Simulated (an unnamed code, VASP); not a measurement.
**One calculation of CuO, two programs**

```xyz
4
Lattice="2.3447 -1.7134 0.0000 2.3447 1.7134 0.0000 -0.8606 0.0000 5.0594" Properties=species:S:1:pos:R:3 pbc="T T T"
Cu    1.1723    0.8457    0.0000
Cu    0.7421   -0.8457    2.5297
O     2.0724   -0.2841    1.2836
O     1.6421    0.2841    3.8133
```

Alike in both runs: task electric field gradients; functional PBE; k mesh 15 × 15 × 8; occupations fermi-dirac, width 0.03 eV; no spin polarisation.

```csv
,VASP,unnamed code
version,VASP 6.6.1,unnamed code
potentials or method,"VASP PAW PBE potentials, release 64 (Cu_sv_GW, O)","PAW with the unnamed code's default frozen-core files, scalar-relativistic"
plane-wave cutoff (eV),610,420
valence electrons in the cell,50,50
```

|  | VASP | unnamed code | unnamed code less VASP |
| --- | --- | --- | --- |
| rms of the force components (eV/Å) | 0.436 | 0.433 | -0.0035 |
| size of Vzz on the site where it differs most (V/Å²) | 15.5 | 23.7 | +8.15 |

Atom by atom the forces differ by 0.007 eV/Å (rms over components).

Cost of the runs:

|  | VASP | unnamed code |
| --- | --- | --- |
| wall time | not given | 108 s |
| run on | 1 core | 1 thread |
| processor | AMD EPYC 9R45 (Zen 5) | Arm Neoverse V1 |
| launch command | `mpirun -np 1 vasp_std > vasp.out` | `dft run input.yaml --threads 1 --pin off --max-ram 3072MiB --backend cpu --events-out ev --progress --plain --runs-dir out` |

Each run was timed once on a shared host, so it is rough. A time includes anything else that the run computed. The unnamed code was a development build. These times show the scale of the cost.
